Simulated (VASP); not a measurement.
# Si3N4 (Fd-3m) in VASP: single point with PBE

Aim: the single point of Si3N4 with PBE.

All numbers are computed with VASP 6.6.1; they aren't measurements. Logs are shortened: lines on timing, memory, paths and dates and some standing lists are left out, and cuts for length are marked.

### Step 1. The cell of the first run

It takes space group Fd-3m (No. 227, cubic). The conventional cell has a = 7.676 Å, b = 7.676 Å, c = 7.676 Å, α = 90.00°, β = 90.00°, γ = 90.00°. Si (site symmetry -3m) has 6 N at 1.86 Å within 2.5 Å. Si (site symmetry -43m) has 4 N at 1.76 Å within 2.3 Å. Within 2.3 Å of N (site symmetry 3m) lie 4 Si at 1.76 to 1.86 Å.

### Step 2. Single point, PBE

Contents of INCAR:

```
SYSTEM = Si3N4
PREC = Accurate ; ENCUT = 600
EDIFF = 1E-6 ; ISMEAR = 0
SIGMA = 0.01 ; LREAL = .False.
LASPH = .True. ; NELM = 120
ALGO = Normal ; ISIF = 2
LWAVE = .False. ; LCHARG = .False.
GGA = PE ; NBANDS = 45
GGA_COMPAT = .False.
```

Contents of KPOINTS:

```
regular mesh
0
Gamma
  3 3 3
  0 0 0
```

Contents of POSCAR:

```
Si3N4
1.0
    0.0000000000      3.8382500000      3.8382500000
    3.8382500000      0.0000000000      3.8382500000
    3.8382500000      3.8382500000      0.0000000000
Si N
6 8
Direct
    0.6250000000      0.6250000000      0.6250000000
    0.1250000000      0.6250000000      0.6250000000
    0.6250000000      0.6250000000      0.1250000000
    0.6250000000      0.1250000000      0.6250000000
    0.0000000000      0.0000000000      0.0000000000
    0.2500000000      0.2500000000      0.2500000000
    0.3824000000      0.3824000000      0.3824000000
    0.3972000000      0.8676000000      0.8676000000
    0.3824000000      0.3824000000      0.8528000000
    0.8676000000      0.3972000000      0.8676000000
    0.8528000000      0.3824000000      0.3824000000
    0.8676000000      0.8676000000      0.8676000000
    0.3824000000      0.8528000000      0.3824000000
    0.8676000000      0.8676000000      0.3972000000
```

Potentials or basis: VASP PAW PBE potentials, release 64 (Si, N).

Command:

```
> cat potpaw_PBE.64/Si/POTCAR potpaw_PBE.64/N/POTCAR > POTCAR
> mpirun -np 1 vasp_std > vasp.out
```

OUTCAR:

```text
SYSTEM = Si3N4
   PREC = Accurate
   ENCUT = 600
   EDIFF = 1E-6
   ISMEAR = 0
   LREAL = .False.
   LASPH = .True.
   NELM = 120
   ISIF = 2
   GGA = PE

 ion  position               nearest neighbor table
   1  0.625  0.625  0.625-   8 1.86  10 1.86  11 1.86  13 1.86   9 1.86  14 1.86   2 2.71   3 2.71
                             4 2.71   3 2.71   4 2.71   2 2.71
   2  0.125  0.625  0.625-   9 1.86  14 1.86  13 1.86  10 1.86   7 1.86  12 1.86   1 2.71   3 2.71
                             4 2.71   1 2.71   3 2.71   4 2.71
   3  0.625  0.625  0.125-   8 1.86  10 1.86  11 1.86  13 1.86  12 1.86   7 1.86   1 2.71   1 2.71
                             2 2.71   4 2.71   4 2.71   2 2.71
   4  0.625  0.125  0.625-   9 1.86  14 1.86  11 1.86   8 1.86  12 1.86   7 1.86   1 2.71   3 2.71
                             1 2.71   2 2.71   3 2.71   2 2.71
   5  0.000  0.000  0.000-  12 1.76  10 1.76   8 1.76  14 1.76
   6  0.250  0.250  0.250-   7 1.76   9 1.76  11 1.76  13 1.76
   7  0.382  0.382  0.382-   6 1.76   4 1.86   2 1.86   3 1.86
   8  0.397  0.868  0.868-   5 1.76   3 1.86   4 1.86   1 1.86
   9  0.382  0.382  0.853-   6 1.76   4 1.86   2 1.86   1 1.86
  10  0.868  0.397  0.868-   5 1.76   3 1.86   2 1.86   1 1.86
  11  0.853  0.382  0.382-   6 1.76   3 1.86   4 1.86   1 1.86
  12  0.868  0.868  0.868-   5 1.76   4 1.86   2 1.86   3 1.86
  13  0.382  0.853  0.382-   6 1.76   3 1.86   2 1.86   1 1.86
  14  0.868  0.868  0.397-   5 1.76   4 1.86   2 1.86   1 1.86

  LATTYP: Found a face centered cubic cell.
 ALAT       =     7.6765000000

  Lattice vectors:

 A1 = (   0.0000000000,   3.8382500000,   3.8382500000)
 A2 = (   3.8382500000,   0.0000000000,   3.8382500000)
 A3 = (   3.8382500000,   3.8382500000,   0.0000000000)

Analysis of symmetry for initial positions (statically):
=====================================================================
 Subroutine PRICEL returns:
 Original cell was already a primitive cell.

 Routine SETGRP: Setting up the symmetry group for a
 face centered cubic supercell.

 Subroutine GETGRP returns: Found 48 space group operations
 (whereof 24 operations were pure point group operations)
 out of a pool of 48 trial point group operations.

The static configuration has the point symmetry T_d .
 The point group associated with its full space group is O_h .

Analysis of symmetry for dynamics (positions and initial velocities):
=====================================================================
 Subroutine PRICEL returns:
 Original cell was already a primitive cell.

 Routine SETGRP: Setting up the symmetry group for a
 face centered cubic supercell.

 Subroutine GETGRP returns: Found 48 space group operations
 (whereof 24 operations were pure point group operations)
 out of a pool of 48 trial point group operations.

The dynamic configuration has the point symmetry T_d .
 The point group associated with its full space group is O_h .

 Subroutine INISYM returns: Found 48 space group operations
 (whereof 24 operations are pure point group operations),
 and found     1 'primitive' translations

----------------------------------------------------------------------------------------

                                     Primitive cell

  volume of cell :     113.0914

  direct lattice vectors                    reciprocal lattice vectors
     0.000000000  3.838250000  3.838250000    -0.130267700  0.130267700  0.130267700
     3.838250000  0.000000000  3.838250000     0.130267700 -0.130267700  0.130267700
     3.838250000  3.838250000  0.000000000     0.130267700  0.130267700 -0.130267700

  length of vectors
     5.428105206  5.428105206  5.428105206     0.225630275  0.225630275  0.225630275

  position of ions in fractional coordinates (direct lattice)
     0.625000000  0.625000000  0.625000000
     0.125000000  0.625000000  0.625000000
     0.625000000  0.625000000  0.125000000
     0.625000000  0.125000000  0.625000000
     0.000000000  0.000000000  0.000000000
     0.250000000  0.250000000  0.250000000
     0.382400000  0.382400000  0.382400000
     0.397200000  0.867600000  0.867600000
     0.382400000  0.382400000  0.852800000
     0.867600000  0.397200000  0.867600000
     0.852800000  0.382400000  0.382400000
     0.867600000  0.867600000  0.867600000
     0.382400000  0.852800000  0.382400000
     0.867600000  0.867600000  0.397200000

  ion indices of the primitive-cell ions
   primitive index   ion index
                 1           1
                 2           2
                 3           3
                 4           4
                 5           5
                 6           6
                 7           7
                 8           8
                 9           9
                10          10
                11          11
                12          12
                13          13
                14          14

----------------------------------------------------------------------------------------

 KPOINTS: regular mesh

Automatic generation of k-mesh.
 Grid dimensions read from file:
 generate k-points for:    3    3    3

 Generating k-lattice:

  Cartesian coordinates                     Fractional coordinates (reciprocal lattice)
    -0.043422567  0.043422567  0.043422567     0.333333333  0.000000000  0.000000000
     0.043422567 -0.043422567  0.043422567     0.000000000  0.333333333  0.000000000
     0.043422567  0.043422567 -0.043422567     0.000000000  0.000000000  0.333333333

  Length of vectors
     0.075210092  0.075210092  0.075210092

  Shift w.r.t. Gamma in fractional coordinates (k-lattice)
     0.000000000  0.000000000  0.000000000

 Subroutine IBZKPT returns following result:
 ===========================================

 Found      4 irreducible k-points:

 Following reciprocal coordinates:
            Coordinates               Weight
  0.000000  0.000000  0.000000      1.000000
  0.333333  0.000000  0.000000      8.000000
  0.333333  0.333333  0.000000      6.000000
 -0.333333  0.333333  0.000000     12.000000
   k-points           NKPTS =      4   k-points in BZ     NKDIM =      4   number of bands    NBANDS=     45
   number of dos      NEDOS =    301   number of ions     NIONS =     14
   total plane-waves  NPLWV = 110592
   dimension x,y,z NGX =    48 NGY =   48 NGZ =   48
   dimension x,y,z NGXF=    96 NGYF=   96 NGZF=   96
   ions per type =               6   8
   NGX,Y,Z   is equivalent  to a cutoff of  14.70, 14.70, 14.70 a.u.
   NGXF,Y,Z  is equivalent  to a cutoff of  29.40, 29.40, 29.40 a.u.
 SYSTEM =  Si3N4
   PREC   = accura    normal or accurate (medium, high low for compatibility)
   ISTART =      0    job   : 0-new  1-cont  2-samecut
   ICHARG =      2    charge: 1-file 2-atom 10-const
   ISPIN  =      1    spin polarized calculation?
   LNONCOLLINEAR =      F non collinear calculations
   LSORBIT =      F    spin-orbit coupling
   LASPH  =      T    aspherical Exc in radial PAW
   ENCUT  =  600.0 eV  44.10 Ry    6.64 a.u.  10.84 10.84 10.84*2*pi/ulx,y,z
   NELM   =    120;   NELMIN=  2; NELMDL= -5     # of ELM steps
   EDIFF  = 0.1E-05   stopping-criterion for ELM
   LREAL  =      F    real-space projection
   EDIFFG = 0.1E-04   stopping-criterion for IOM
   NSW    =      0    number of steps for IOM
   IBRION =     -1    ionic relax: 0-MD 1-quasi-New 2-CG
   NFREE  =      0    steps in history (QN), initial steepest desc. (CG)
   ISIF   =      2    stress and relaxation
   ISYM   =      2    0-nonsym 1-usesym 2-fastsym
   POTIM  = 0.5000    time-step for ionic-motion
   TEBEG  =    0.0;   TEEND  =   0.0 temperature during run
   PSTRESS=    0.0 pullay stress
   NELECT =      64.0000    total number of electrons
   NUPDOWN=      -1.0000    fix difference up-down
   EMIN   =  10.00;   EMAX   =-10.00  energy-range for DOS
   EFERMI =   0.00;   METHOD = LEGACY
   ISMEAR =     0;   SIGMA  =   0.01  broadening in eV -4-tet -1-fermi 0-gaus
   EFERMI_NEDOS =   21; number of points for ismear=-14 and -15
   IALGO  =     38    algorithm
   IMIX   =      4    mixing-type and parameters
     AMIX     =   0.40;   BMIX     =  1.00
     AMIX_MAG =   1.60;   BMIX_MAG =  1.00
  volume/ion in A,a.u.               =       8.08        54.51
  Fermi-wavevector in a.u.,A,eV,Ry     =   1.354123  2.558922 24.948324  1.833650
  Thomas-Fermi vector in A             =   2.481321
   LORBIT       =      0    0 simple, 1 ext, 2 COOP (PROOUT), +10 PAW based schemes
   GGA     = PE    functional components
   LHFCALC =     F    Hartree Fock is set to
   AEXX    =    0.0000 exact exchange contribution
   IVDW    =     0    specifies the selected vdW correction
   LEPSILON=     F    determine dielectric tensor
   LRPA    =     F    only Hartree local field effects (RPA)
 non-spin polarized calculation
 Gauss-broadening in eV      SIGMA  =   0.01
  energy-cutoff  :      600.00
  volume of cell :      113.09
 maximum number of plane-waves:      3783
 NGX is ok and might be reduce to    48

 number of electron      64.0000003 magnetization

 Free energy of the ion-electron system (eV)
  ---------------------------------------------------
  ext. energy  EPLUGINS =         0.00000000
  ---------------------------------------------------
  free energy    TOTEN  =      -112.23733844 eV

  energy without entropy =     -112.23733844  energy(sigma->0) =     -112.23733844

 E-fermi :   9.7103     XC(G=0): -12.4251

 val. band max:        9.6536629064   @ k =   0.0000   0.0000   0.0000
 cond. band min:      13.1843065885   @ k =   0.0000   0.0000   0.0000
 fundamental gap:      3.5306436821
 Fermi energy:         9.7102702357

 k-point     1 :       0.0000    0.0000    0.0000
  band No.  band energies     occupation
      1      -9.5206      2.00000
      2      -6.0818      2.00000
      3      -5.1234      2.00000
      4      -5.1234      2.00000
      5      -5.1234      2.00000
      6      -4.0927      2.00000
[... 36 lines left out ...]
     43      17.7864      0.00000
     44      19.5611      0.00000

 k-point     2 :       0.3333    0.0000    0.0000
  band No.  band energies     occupation
      1      -8.9328      2.00000
      2      -7.0473      2.00000
      3      -5.6467      2.00000
      4      -5.0049      2.00000
      5      -5.0049      2.00000
      6      -4.5006      2.00000
[... 36 lines left out ...]
     43      19.2728      0.00000
     44      19.2728      0.00000

 k-point     3 :       0.3333    0.3333    0.0000
  band No.  band energies     occupation
      1      -8.7216      2.00000
      2      -6.8451      2.00000
      3      -5.6827      2.00000
      4      -5.5255      2.00000
      5      -5.5255      2.00000
      6      -5.5024      2.00000
[... 36 lines left out ...]
     43      19.3753      0.00000
     44      19.8807      0.00000

 k-point     4 :      -0.3333    0.3333    0.0000
  band No.  band energies     occupation
      1      -8.1271      2.00000
      2      -7.4499      2.00000
      3      -6.7297      2.00000
      4      -5.4866      2.00000
      5      -5.3273      2.00000
      6      -4.3062      2.00000
[... 36 lines left out ...]
     43      19.9854      0.00000
     44      20.0606      0.00000
 [bands above 44 left out]

------------------------ aborting loop because EDIFF is reached ----------------------------------------

  FORCE on cell =-STRESS in cart. coord.  units (eV):
  Direction    XX          YY          ZZ          XY          YZ          ZX
  --------------------------------------------------------------------------------------
  -------------------------------------------------------------------------------------
  Total        9.7514129      9.7514129      9.7514129      0.0000000      0.0000000     -0.0000000
  in kB      138.1491940    138.1491940    138.1491940      0.0000000      0.0000000     -0.0000000
  external PRESSURE =     138.1491940 kB  Pullay stress =       0.0000000 kB

 VOLUME and BASIS-vectors are now :
 -----------------------------------------------------------------------------
  energy-cutoff  :      600.00
  volume of cell :      113.09
      direct lattice vectors                 reciprocal lattice vectors
     0.000000000  3.838250000  3.838250000    -0.130267700  0.130267700  0.130267700
     3.838250000  0.000000000  3.838250000     0.130267700 -0.130267700  0.130267700
     3.838250000  3.838250000  0.000000000     0.130267700  0.130267700 -0.130267700

 POSITION                                       TOTAL-FORCE (eV/Angst)
 -----------------------------------------------------------------------------------
      4.79781      4.79781      4.79781         0.000000     -0.000000     -0.000000
      4.79781      2.87869      2.87869         0.000000     -0.000000     -0.000000
      2.87869      2.87869      4.79781         0.000000     -0.000000     -0.000000
      2.87869      4.79781      2.87869         0.000000     -0.000000     -0.000000
      0.00000      0.00000      0.00000         0.000000     -0.000000     -0.000000
      1.91912      1.91912      1.91912         0.000000     -0.000000     -0.000000
      2.93549      2.93549      2.93549        -0.072225     -0.072225     -0.072225
      6.66013      4.85462      4.85462         0.072225     -0.072225     -0.072225
      4.74101      4.74101      2.93549         0.072225      0.072225     -0.072225
      4.85462      6.66013      4.85462        -0.072225      0.072225     -0.072225
      2.93549      4.74101      4.74101        -0.072225      0.072225      0.072225
      6.66013      6.66013      6.66013         0.072225      0.072225      0.072225
      4.74101      2.93549      4.74101         0.072225     -0.072225      0.072225
      4.85462      4.85462      6.66013        -0.072225     -0.072225      0.072225
 -----------------------------------------------------------------------------------
    total drift:                                0.000000      0.000000     -0.000000

  FREE ENERGIE OF THE ION-ELECTRON SYSTEM (eV)
  ---------------------------------------------------
  free  energy   TOTEN  =      -112.2373384353 eV

  energy  without entropy=     -112.2373384353  energy(sigma->0) =     -112.23733844
```

Wall time 55 s (1 thread of Intel Xeon 8481C, shared host); peak memory 0.3 GiB.

Results:

| Property | Result |
| --- | --- |
| Free energy | -112.2373 eV |
| Pressure | 13.8 GPa |
| Largest force | 0.125 eV/Å |
| Band gap on the k mesh | 3.53 eV |

Forces on the atoms (eV/Å):
```
Si   0.000  0.000  0.000
Si   0.000  0.000  0.000
Si   0.000  0.000  0.000
Si   0.000  0.000  0.000
Si   0.000  0.000  0.000
Si   0.000  0.000  0.000
N   -0.072 -0.072 -0.072
N    0.072 -0.072 -0.072
N    0.072  0.072 -0.072
N   -0.072  0.072 -0.072
N   -0.072  0.072  0.072
N    0.072  0.072  0.072
N    0.072 -0.072  0.072
N   -0.072 -0.072  0.072
```

Caveat: the k points lie up to 0.47 Å⁻¹ apart. As with any semilocal functional, this PBE gap is likely too small.
